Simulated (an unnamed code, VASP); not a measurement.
## One calculation of GaN, two programs

```
Ga N
1.0
    -3.21843    0.00000    0.00000
    -1.60921   -2.78724    0.00000
     0.00000    0.00000   12.48606
Ga N
4 4
Direct
  0.33333 0.33333 0.13086
  0.33333 0.33333 0.55077
  0.66667 0.66667 0.76072
  0.66667 0.66667 0.34081
  0.33333 0.33333 0.70896
  0.33333 0.33333 0.28905
  0.66667 0.66667 0.07910
  0.66667 0.66667 0.49901
```

Alike in both runs: task single point; functional PBE; k mesh 10 × 10 × 3; occupations gaussian, width 0.05 eV; no spin polarisation.

|  | VASP | unnamed code |
| --- | --- | --- |
| version | VASP 6.6.1 | unnamed code |
| potentials or method | VASP PAW PBE potentials, release 64 (Ga_d, N), cutoff 520 eV | scalar-relativistic, plane waves, PAW |
| valence electrons in the cell | 72 | 72 |

|  | VASP | unnamed code | unnamed code less VASP |
| --- | --- | --- | --- |
| gap on the k mesh at the Fermi level (eV) | none | none | - |
| pressure (GPa) | -1.0 | -1.2 | -0.16 |
| traceless stress, the component that is largest in VASP (GPa) | -0.30 | -0.21 | +0.090 |
| rms of the force components (eV/Å) | 0.649 | 0.650 | +0.0016 |

Atom by atom the forces differ by 0.005 eV/Å (rms over components). A gap of «none» marks a metal or a gap that the smearing closes.

How long it took:

- unnamed code: 12 s of wall time on 2 threads of an Arm Neoverse V1, started by `dft run input.yaml --threads 2 --pin off --max-ram 5120MiB --backend cpu --events-out ev --progress --plain --runs-dir out`.

Each run was timed once on a shared host, so it is rough. A run may also have computed things that aren't shown. The unnamed code was a development build. These times show the scale of the cost.
